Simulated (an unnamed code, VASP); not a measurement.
One calculation of Si, two programs

```
Si
1.0
     2.49312    0.00000    0.00000
     0.00000    2.49312    0.00000
     0.00000    0.00000   32.03316
Si
3
Direct
  0.50000 0.50000 0.37098
  0.50000 0.50000 0.29326
  0.50000 0.50000 0.21555
```

Alike in both runs: functional PBE; k mesh 6 × 6 × 1; occupations gaussian, width 0.1 eV; no spin polarisation.

The unnamed code relaxed the structure, and its values are those at the end. VASP's run is a single point on that final structure, the one shown.

```csv
,VASP,unnamed code
version,VASP 6.6.1,unnamed code
potentials or method,"VASP PAW PBE potentials, release 64 (Si)","scalar-relativistic, plane waves, PAW"
plane-wave cutoff (eV),520,420
valence electrons in the cell,12,12
```

```tsv
	VASP	unnamed code	unnamed code less VASP
gap on the k mesh at the Fermi level (eV)	none	none	-
rms of the force components (eV/Å)	0.004	0.004	-0.0008
```

A gap of «none» marks a metal or a gap that the smearing closes. The unnamed code's warnings: slab cell height set.

The k mesh is coarse, so the values compare programs but aren't converged.

Cost of the runs:

- unnamed code: 33 s of wall time on 1 thread of an Arm Neoverse V2, started by `dft run input.yaml --threads 1 --pin off --max-ram 2048MiB --backend cpu --events-out ev --progress --plain --runs-dir out`.

Each time is that of a single run on a host shared with other jobs, which can slow it. The unnamed code's time covers its whole relaxation, of 10 steps. The unnamed code was a development build. These times show the scale of the cost.
